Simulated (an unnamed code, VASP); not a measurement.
# B2AsH2 in VASP and in the unnamed code

```
B H As
1.0
     3.07052    0.00000    0.00000
     0.00000    3.07052    0.00000
     0.00000    0.00000    5.41431
B H As
2 2 1
Direct
  0.00000 0.00000 0.13801
  0.00000 0.00000 0.86199
  0.00000 0.50000 0.00000
  0.50000 0.00000 0.00000
  0.00000 0.00000 0.50000
```

Alike in both runs: functional PBE; k mesh 12 × 12 × 8; occupations gaussian, width 0.1 eV; no spin polarisation.

The unnamed code relaxed the structure, and its values are those at the end. VASP's run is a single point on that final structure, the one shown.

```csv
,VASP,unnamed code
version,VASP 6.6.1,unnamed code
potentials or method,"VASP PAW PBE potentials, release 64 (B, H, As)","scalar-relativistic, plane waves, PAW"
plane-wave cutoff (eV),520,420
valence electrons in the cell,13,23
```

|  | VASP | unnamed code | unnamed code less VASP |
| --- | --- | --- | --- |
| gap on the k mesh at the Fermi level (eV) | none | none | - |
| pressure (GPa) | 0.2 | 0.0 | -0.14 |
| rms of the force components (eV/Å) | 0.012 | 0.001 | -0.0109 |

A gap of «none» marks a metal or a gap that the smearing closes. With one functional, cell and mesh, what is left measures potentials, basis and numerics. VASP's potentials hold 13 valence electrons a cell and the unnamed code's 23, so a difference there can come from the potentials and not from the codes.

Time and hardware:

|  | VASP | unnamed code |
| --- | --- | --- |
| wall time | not given | 141 s |
| run on | 1 core | 1 thread |
| processor | Intel Xeon Platinum 8488C (Sapphire Rapids) | Intel Xeon at 2.5 GHz (Skylake/Cascade Lake) |
| launch command | `mpirun -np 1 vasp_std > vasp.out` | `dft run input.yaml --threads 1 --pin off --max-ram 2560MiB --backend cpu --events-out ev --progress --plain --runs-dir out` |

Each time is that of a single run on a shared host, so it is rough. The unnamed code's time covers its whole relaxation, of 8 steps. The unnamed code was a development build.
